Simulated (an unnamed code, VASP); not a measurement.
## Two plane-wave programs on MoSe

```
Mo Se
1.0
     0.00000    3.12345    3.12345
     3.12345    0.00000    3.12345
     3.12345    3.12345    0.00000
Mo Se
1 1
Direct
  0.00000 0.00000 0.00000
  0.25000 0.25000 0.25000
```

Alike in both runs: task relaxation of cell and atoms; functional PBE; k mesh 12 × 12 × 12; occupations gaussian, width 0.1 eV; no spin polarisation; Hubbard terms Mo d U = 4.38 eV.

|  | VASP | unnamed code |
| --- | --- | --- |
| version | VASP 6.6.1 | unnamed code |
| potentials or method | VASP PAW PBE potentials, release 64 (Mo_sv, Se), cutoff 600 eV | scalar-relativistic, plane waves, PAW |
| valence electrons in the cell | 20 | 30 |

|  | VASP | unnamed code | unnamed code less VASP |
| --- | --- | --- | --- |
| relaxed volume (Å³/atom) | 25.25 | 26.99 | +1.743 |
| relaxed cell length with the largest relative difference (Å) | 4.149 | 4.242 | +0.0934 |

The programs project onto different local orbitals, so the same U acts differently, and such runs can settle in different states. VASP's potentials hold 20 valence electrons a cell and the unnamed code's 30, so a difference there can come from the potentials and not from the codes.

Noted on VASP's run: the volume moved by over 15 %.

Run times:

|  | VASP | unnamed code |
| --- | --- | --- |
| wall time | not given | 53 s |
| run on | 1 core | 1 thread |
| processor | Intel Xeon 6975P-C (Granite Rapids) | Intel Xeon Platinum 8375C (Ice Lake) |
| launch command | `mpirun -np 1 vasp_std > vasp.out` | `dft run input.yaml --threads 1 --pin off --max-ram 2560MiB --backend cpu --events-out ev --progress --plain --runs-dir out` |

Each run was timed once on a shared host, so it is rough. The unnamed code's time covers its whole relaxation, of 5 steps. The unnamed code was a development build. These times show the scale of the cost.
